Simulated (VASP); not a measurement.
# MoSe2 in VASP: single point with PBE+D3(BJ)

Aim: the single point of MoSe2 with PBE+D3(BJ).

Program: VASP 6.6.1. These are calculated values, not measurements. Logs are shortened: lines on timing, memory, paths and dates and some standing lists are left out, and cuts for length are marked.

### Step 1. The cell of the first run

The cell holds a slab with vacuum, 3 atoms: a = 3.234 Å, b = 3.234 Å, c = 18.972 Å, α = 90.00°, β = 90.00°, γ = 120.00°.

### Step 2. Single point, PBE+D3(BJ)

The input, INCAR:

```
PREC = Accurate
ENCUT = 400
EDIFF = 1E-6
ISMEAR = 0
SIGMA = 0.1
LREAL = False
LASPH = True
NELM = 120
ALGO = Normal
ISIF = 2
LWAVE = False
LCHARG = True
LDIPOL = True
IDIPOL = 3
DIPOL = 0.5 0.5 0.302
GGA = PE
IVDW = 12
LELF = True
LVHAR = True
LVACPOTAV = True
NBANDS = 20
GGA_COMPAT = False
NELMDL = -8
```

The input, KPOINTS:

```
regular mesh
0
Gamma
  9 9 1
```

The input, POSCAR:

```
MoSe2
1.0
    3.2342274469      0.0000000000      0.0000000000
   -1.6171137234      2.8009231306      0.0000000000
    0.0000000000      0.0000000000     18.9721433628
Mo Se
1 2
Direct
    0.0000000000      0.0000000000      0.3023417846
    0.3333333333      0.6666666667      0.3938481393
    0.6666666667      0.3333333333      0.2108354298
```

Potentials or basis: VASP PAW PBE potentials, release 64 (Mo_sv, Se).

The run is started by

```console
$ cat potpaw_PBE.64/Mo_sv/POTCAR potpaw_PBE.64/Se/POTCAR > POTCAR
$ mpirun -np 1 vasp_std > vasp.out
```

OUTCAR:

```text
PREC = Accurate
   ENCUT = 400
   EDIFF = 1E-6
   ISMEAR = 0
   LREAL = False
   LASPH = True
   NELM = 120
   ISIF = 2
   GGA = PE
   IVDW = 12
   NELMDL = -8
 IVDW          = 12

 ion  position               nearest neighbor table
   1  0.000  0.000  0.302-   2 2.55   2 2.55   2 2.55   3 2.55   3 2.55   3 2.55
   2  0.333  0.667  0.394-   1 2.55   1 2.55   1 2.55
   3  0.667  0.333  0.211-   1 2.55   1 2.55   1 2.55

  LATTYP: Found a hexagonal cell.
 ALAT       =     3.2342274469
 C/A-ratio  =     5.8660510661

  Lattice vectors:

 A1 = (   3.2342274469,   0.0000000000,   0.0000000000)
 A2 = (  -1.6171137234,   2.8009231306,   0.0000000000)
 A3 = (   0.0000000000,   0.0000000000,  18.9721433628)

Analysis of symmetry for initial positions (statically):
=====================================================================
 Subroutine PRICEL returns:
 Original cell was already a primitive cell.

 Routine SETGRP: Setting up the symmetry group for a
 hexagonal supercell.

 Subroutine GETGRP returns: Found 12 space group operations
 (whereof  6 operations were pure point group operations)
 out of a pool of 24 trial point group operations.

The static configuration has the point symmetry C_3v.
 The point group associated with its full space group is D_3d.

Analysis of symmetry for dynamics (positions and initial velocities):
=====================================================================
 Subroutine PRICEL returns:
 Original cell was already a primitive cell.

 Routine SETGRP: Setting up the symmetry group for a
 hexagonal supercell.

 Subroutine GETGRP returns: Found 12 space group operations
 (whereof  6 operations were pure point group operations)
 out of a pool of 24 trial point group operations.

The dynamic configuration has the point symmetry C_3v.
 The point group associated with its full space group is D_3d.

 Subroutine INISYM returns: Found 12 space group operations
 (whereof  6 operations are pure point group operations),
 and found     1 'primitive' translations

----------------------------------------------------------------------------------------

                                     Primitive cell

  volume of cell :     171.8653

  direct lattice vectors                    reciprocal lattice vectors
     3.234227447  0.000000000  0.000000000     0.309192849  0.178512575  0.000000000
    -1.617113723  2.800923131  0.000000000     0.000000000  0.357025150  0.000000000
     0.000000000  0.000000000 18.972143363     0.000000000  0.000000000  0.052708857

  length of vectors
     3.234227447  3.234227447 18.972143363     0.357025150  0.357025150  0.052708857

  position of ions in fractional coordinates (direct lattice)
     0.000000000  0.000000000  0.302341785
     0.333333333  0.666666667  0.393848139
     0.666666667  0.333333333  0.210835430

  ion indices of the primitive-cell ions
   primitive index   ion index
                 1           1
                 2           2
                 3           3

----------------------------------------------------------------------------------------

 KPOINTS: regular mesh

Automatic generation of k-mesh.
 Grid dimensions read from file:
 generate k-points for:    9    9    1

 Generating k-lattice:

  Cartesian coordinates                     Fractional coordinates (reciprocal lattice)
     0.034354761  0.019834731  0.000000000     0.111111111  0.000000000  0.000000000
     0.000000000  0.039669461  0.000000000     0.000000000  0.111111111  0.000000000
     0.000000000  0.000000000  0.052708857     0.000000000  0.000000000  1.000000000

  Length of vectors
     0.039669461  0.039669461  0.052708857

  Shift w.r.t. Gamma in fractional coordinates (k-lattice)
     0.000000000  0.000000000  0.000000000

 Subroutine IBZKPT returns following result:
 ===========================================

 Found     12 irreducible k-points:

 Following reciprocal coordinates:
            Coordinates               Weight
  0.000000  0.000000  0.000000      1.000000
  0.111111 -0.000000  0.000000      6.000000
  0.222222  0.000000  0.000000      6.000000
  0.333333  0.000000  0.000000      6.000000
  0.444444  0.000000  0.000000      6.000000
  0.111111  0.111111  0.000000      6.000000
  0.222222  0.111111  0.000000     12.000000
  0.333333  0.111111  0.000000     12.000000
  0.444444  0.111111  0.000000      6.000000
  0.222222  0.222222  0.000000      6.000000
  0.333333  0.222222  0.000000     12.000000
  0.333333  0.333333  0.000000      2.000000
   k-points           NKPTS =     12   k-points in BZ     NKDIM =     12   number of bands    NBANDS=     20
   number of dos      NEDOS =    301   number of ions     NIONS =      3
   total plane-waves  NPLWV =  72576
   dimension x,y,z NGX =    24 NGY =   24 NGZ =  126
   dimension x,y,z NGXF=    48 NGYF=   48 NGZF=  252
   ions per type =               1   2
   NGX,Y,Z   is equivalent  to a cutoff of  12.34, 12.34, 11.04 a.u.
   NGXF,Y,Z  is equivalent  to a cutoff of  24.67, 24.67, 22.08 a.u.
 SYSTEM =  unknown system
   PREC   = accura    normal or accurate (medium, high low for compatibility)
   ISTART =      0    job   : 0-new  1-cont  2-samecut
   ICHARG =      2    charge: 1-file 2-atom 10-const
   ISPIN  =      1    spin polarized calculation?
   LNONCOLLINEAR =      F non collinear calculations
   LSORBIT =      F    spin-orbit coupling
   LASPH  =      T    aspherical Exc in radial PAW
   ENCUT  =  400.0 eV  29.40 Ry    5.42 a.u.   5.27  5.27 30.94*2*pi/ulx,y,z
   NELM   =    120;   NELMIN=  2; NELMDL= -8     # of ELM steps
   EDIFF  = 0.1E-05   stopping-criterion for ELM
   LREAL  =      F    real-space projection
   EDIFFG = 0.1E-04   stopping-criterion for IOM
   NSW    =      0    number of steps for IOM
   IBRION =     -1    ionic relax: 0-MD 1-quasi-New 2-CG
   NFREE  =      0    steps in history (QN), initial steepest desc. (CG)
   ISIF   =      2    stress and relaxation
   ISYM   =      2    0-nonsym 1-usesym 2-fastsym
   POTIM  = 0.5000    time-step for ionic-motion
   TEBEG  =    0.0;   TEEND  =   0.0 temperature during run
   PSTRESS=    0.0 pullay stress
   NELECT =      26.0000    total number of electrons
   NUPDOWN=      -1.0000    fix difference up-down
   EMIN   =  10.00;   EMAX   =-10.00  energy-range for DOS
   EFERMI =   0.00;   METHOD = LEGACY
   ISMEAR =     0;   SIGMA  =   0.10  broadening in eV -4-tet -1-fermi 0-gaus
   EFERMI_NEDOS =   21; number of points for ismear=-14 and -15
   IALGO  =     38    algorithm
   IMIX   =      4    mixing-type and parameters
     AMIX     =   0.40;   BMIX     =  1.00
     AMIX_MAG =   1.60;   BMIX_MAG =  1.00
  volume/ion in A,a.u.               =      57.29       386.60
  Fermi-wavevector in a.u.,A,eV,Ry     =   0.872308  1.648423 10.352964  0.760921
  Thomas-Fermi vector in A             =   1.991539
   LORBIT       =      0    0 simple, 1 ext, 2 COOP (PROOUT), +10 PAW based schemes
   GGA     = PE    functional components
   LHFCALC =     F    Hartree Fock is set to
   AEXX    =    0.0000 exact exchange contribution
   IVDW    =    12    specifies the selected vdW correction
   LEPSILON=     F    determine dielectric tensor
   LRPA    =     F    only Hartree local field effects (RPA)
 non-spin polarized calculation
 Gauss-broadening in eV      SIGMA  =   0.10
  energy-cutoff  :      400.00
  volume of cell :      171.87
 maximum number of plane-waves:      3135
 NGX is ok and might be reduce to    24
   NGX = 11   NGY = 11   NGZ = 61

 dipolmoment           0.000000      0.000000      0.000016 electrons x Angstroem

 number of electron      26.0000000 magnetization

 dipolmoment           0.000000      0.000000     -0.000000 electrons x Angstroem

 Free energy of the ion-electron system (eV)
  ---------------------------------------------------
  ext. energy  EPLUGINS =         0.00000000
  ---------------------------------------------------
  free energy    TOTEN  =       -19.26774756 eV

  energy without entropy =      -19.26299744  energy(sigma->0) =      -19.26537250

 E-fermi :  -0.6072     XC(G=0):  -4.3195

 val. band max:       -0.7368069171   @ k =   0.2222   0.2222   0.0000
 cond. band min:      -0.5832484976   @ k =   0.2222   0.2222   0.0000
 fundamental gap:      0.1535584195
 Fermi energy:        -0.6072464248

 k-point     1 :       0.0000    0.0000    0.0000
  band No.  band energies     occupation
      1     -62.0984      2.00000
      2     -36.2157      2.00000
      3     -36.0775      2.00000
      4     -36.0775      2.00000
      5     -15.6082      2.00000
      6     -14.7823      2.00000
[... 12 lines left out ...]
     19       3.6295      0.00000
     20       4.4664      0.00000

 k-point     2 :       0.1111   -0.0000    0.0000
  band No.  band energies     occupation
      1     -62.0949      2.00000
      2     -36.2083      2.00000
      3     -36.1144      2.00000
      4     -36.0862      2.00000
      5     -15.4215      2.00000
      6     -14.6810      2.00000
[... 12 lines left out ...]
     19       3.9071      0.00000
     20       4.7520      0.00000

 k-point     3 :       0.2222    0.0000    0.0000
  band No.  band energies     occupation
      1     -62.0860      2.00000
      2     -36.2061      2.00000
      3     -36.1890      2.00000
      4     -36.1076      2.00000
      5     -14.9050      2.00000
      6     -14.3992      2.00000
[... 12 lines left out ...]
     19       4.6497      0.00000
     20       5.4402      0.00000

 k-point     4 :       0.3333    0.0000    0.0000
  band No.  band energies     occupation
      1     -62.0759      2.00000
      2     -36.3080      2.00000
      3     -36.1677      2.00000
      4     -36.1316      2.00000
      5     -14.2564      2.00000
      6     -13.9667      2.00000
[... 153 lines left out ...]
 k-point    11 :       0.3333    0.2222    0.0000
  band No.  band energies     occupation
      1     -62.0664      2.00000
      2     -36.3357      2.00000
      3     -36.2226      2.00000
      4     -36.1476      2.00000
      5     -13.5973      2.00000
      6     -13.3898      2.00000
[... 12 lines left out ...]
     19       5.9573      0.00000
     20       6.9672      0.00000

 k-point    12 :       0.3333    0.3333    0.0000
  band No.  band energies     occupation
      1     -62.0646      2.00000
      2     -36.2902      2.00000
      3     -36.2902      2.00000
      4     -36.1438      2.00000
      5     -13.3694      2.00000
      6     -13.3694      2.00000
[... 12 lines left out ...]
     19       7.0755      0.00000
     20       7.0755      0.00000

------------------------ aborting loop because EDIFF is reached ----------------------------------------

 Edisp (eV)   -1.06278

 E8    (eV) :    -0.4876

  FORCE on cell =-STRESS in cart. coord.  units (eV):
  Direction    XX          YY          ZZ          XY          YZ          ZX
  --------------------------------------------------------------------------------------
  -------------------------------------------------------------------------------------
  Total       0.04761     0.04761    -0.16005     0.00000     0.00000     0.00000
  in kB       0.44381     0.44381    -1.49203     0.00000     0.00000     0.00000
  external pressure =       -0.20 kB  Pullay stress =        0.00 kB

 VOLUME and BASIS-vectors are now :
 -----------------------------------------------------------------------------
  energy-cutoff  :      400.00
  volume of cell :      171.87
      direct lattice vectors                 reciprocal lattice vectors
     3.234227447  0.000000000  0.000000000     0.309192849  0.178512575  0.000000000
    -1.617113723  2.800923131  0.000000000     0.000000000  0.357025150  0.000000000
     0.000000000  0.000000000 18.972143363     0.000000000  0.000000000  0.052708857

 POSITION                                       TOTAL-FORCE (eV/Angst)
 -----------------------------------------------------------------------------------
      0.00000      0.00000      5.73607         0.000000     -0.000000      0.000000
     -0.00000      1.86728      7.47214        -0.000000      0.000000     -0.008361
      1.61711      0.93364      4.00000         0.000000      0.000000      0.008361
 -----------------------------------------------------------------------------------
    total drift:                                0.000000     -0.000000     -0.000039

  FREE ENERGIE OF THE ION-ELECTRON SYSTEM (eV)
  ---------------------------------------------------
  free  energy   TOTEN  =       -20.3305271158 eV

  energy  without entropy=      -20.3257769922  energy(sigma->0) =      -20.32815205

 vacuum level on the upper side and lower side of the slab         4.015         4.015
```

It took 80 s on 1 thread of Intel Xeon 8481C, shared host; peak memory 0.25 GiB.

What came out:

| Property | Result |
| --- | --- |
| Free energy | -20.3305 eV |
| Largest force | 0.008 eV/Å |
| Band gap on the k mesh | zero (bands 13 and 14 overlap by 0.33 eV) |
| Dispersion energy per atom | -0.354 eV |

Forces on the atoms (eV/Å):
```
Mo   0.000  0.000  0.000
Se   0.000  0.000 -0.008
Se   0.000  0.000  0.008
```

The gap in the log of VASP goes by the Fermi energy; the results here count the filled bands.